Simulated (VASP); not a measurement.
A run of VASP 6.6.1 is set up as follows.

INCAR

```
  PREC = Accurate
  ENCUT = 500
  EDIFF = 1E-6
  ISMEAR = 0
  SIGMA = 0.15
  LREAL = F
  LASPH = T
  NELM = 120
  ALGO = Normal
  ISIF = 2
  LWAVE = F
  LCHARG = F
  GGA = PE
  NBANDS = 34
  GGA_COMPAT = F
```

KPOINTS

```
Automatic mesh
0
Gamma
  3 3 2
```

File POSCAR:

```
BaHgI4
1.0
    6.6006220445     -0.0000000032      0.0000000000
   -3.3003110195      5.7163063729      0.0000000000
    0.0000000000      0.0000000000      8.5294875134
Ba Hg I
1 1 4
Direct
    0.0000000000      0.0000000000      0.2543395323
    0.6666666667      0.3333333333      0.1820271006
    0.1671927519      0.8328072481      0.5877481800
    0.1671927519      0.3343855038      0.5877481800
    0.6656144962      0.8328072481      0.5877481800
    0.3333333333      0.6666666667      0.1316721672
```

Potentials or basis: VASP PAW PBE potentials, release 64 (Ba_sv, Hg, I).

Command:

```sh
$ cat potpaw_PBE.64/Ba_sv/POTCAR potpaw_PBE.64/Hg/POTCAR potpaw_PBE.64/I/POTCAR > POTCAR
$ mpirun -np 1 vasp_std > vasp.out
```

(1) Estimate the largest force.

(2) What does it give for the pressure?

(3) Predict the band gap on the k mesh.

Answers

(1) 0.104 eV/Å.

(2) 0.1 GPa.

(3) zero (bands 25 and 26 overlap by 1.36 eV).

Caveat: the k points lie up to 0.37 Å⁻¹ apart, too coarse for converged energies and pressures of a metal; spin-orbit coupling is left out, which moves the levels of the heavy elements.

The PBE single point behind this (6 atoms in its input) took 92 s of wall time on one MPI rank of Intel Xeon 8481C. The host was shared with other jobs.
